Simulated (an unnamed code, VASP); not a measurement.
## C: VASP beside the unnamed code

Contents of INCAR:

```
SYSTEM = C
PREC = Accurate
ENCUT = 520
EDIFF = 1E-6
ISMEAR = 0
SIGMA = 0.03
LREAL = .False.
LASPH = .True.
NELM = 60
ALGO = Normal
ISIF = 2
LWAVE = .False.
LCHARG = .True.
GGA = PE
IVDW = 12
LELF = .True.
LVHAR = .True.
NBANDS = 11
```

KPOINTS

```
regular mesh
0
Gamma
  18 18 18
  0 0 0
```

POSCAR

```
C
1.0
    0.0000000000      2.0857681350      3.6373783587
    1.3196730085      0.0000000000      3.6373783587
    1.3196730085      2.0857681350      0.0000000000
C
2
Direct
    0.1666966007      0.8333033993      0.1666966007
    0.8333033993      0.1666966007      0.8333033993
```

Input for the unnamed code:

```yaml
crystal:
  lattice:
    - [0.0, 2.085768135, 3.6373783587]
    - [1.3196730085, 0.0, 3.6373783587]
    - [1.3196730085, 2.085768135, 0.0]
  atoms:
    - { symbol: C, position: [0.1666966007, 0.8333033993, 0.1666966007] }
    - { symbol: C, position: [0.8333033993, 0.1666966007, 0.8333033993] }
basis:
  ecutwfc: 520.0
kpoints:
  mp_grid: { grid: [18, 18, 18] }
hamiltonian:
  xc: pbe
  pseudopotentials: { kind: paw, paw: { folder: soft_1 } }
  dispersion: d3bj
scf:
  occupations: { method: gaussian, width: 0.03 }
output:
  forces: true
  stress: true
  eigenvalues: true
```

Change from the starting cell: volume 10.012 Å^3 an atom, stretch along b over the lengths across it, relative to the relaxed cell 0.9130.

Alike in both runs: task single point; functional PBE; dispersion D3(BJ); k mesh 18 × 18 × 18; occupations gaussian, width 0.03 eV; no spin polarisation.

```csv
,VASP,unnamed code
version,VASP 6.6.1,unnamed code
potentials or method,"VASP PAW PBE potentials, release 64 (C)","scalar-relativistic, plane waves, PAW"
plane-wave cutoff (eV),520,520
valence electrons in the cell,8,8
```

VASP gave:

```
gap on the k mesh at the Fermi level (eV)                     : 0.25
least direct gap on the mesh (eV)                             : 0.57
pressure (GPa)                                                : -14.3
traceless stress, the component that is largest in VASP (GPa) : -40.32
rms of the force components (eV/Å)                            : 0.445
```

Task: Estimate the unnamed code's values.

Result: gap on the k mesh at the Fermi level (eV): 0.25; least direct gap on the mesh (eV): 0.57; pressure (GPa): -14.6; traceless stress, the component that is largest in VASP (GPa): -40.42; rms of the force components (eV/Å): 0.434.

Atom by atom the forces differ by 0.011 eV/Å (rms over components).

How long it took:

- unnamed code: 4.4 s of wall time on 1 thread of an AMD EPYC 9R45 (Zen 5), started by `dft run input.yaml --threads 1 --pin off --max-ram 2048MiB --backend cpu --events-out ev --progress --plain --runs-dir out`.

Each run was timed once on a shared host, so it is rough. A run may also have computed things that aren't shown. The unnamed code was a development build. These times show the scale of the cost.
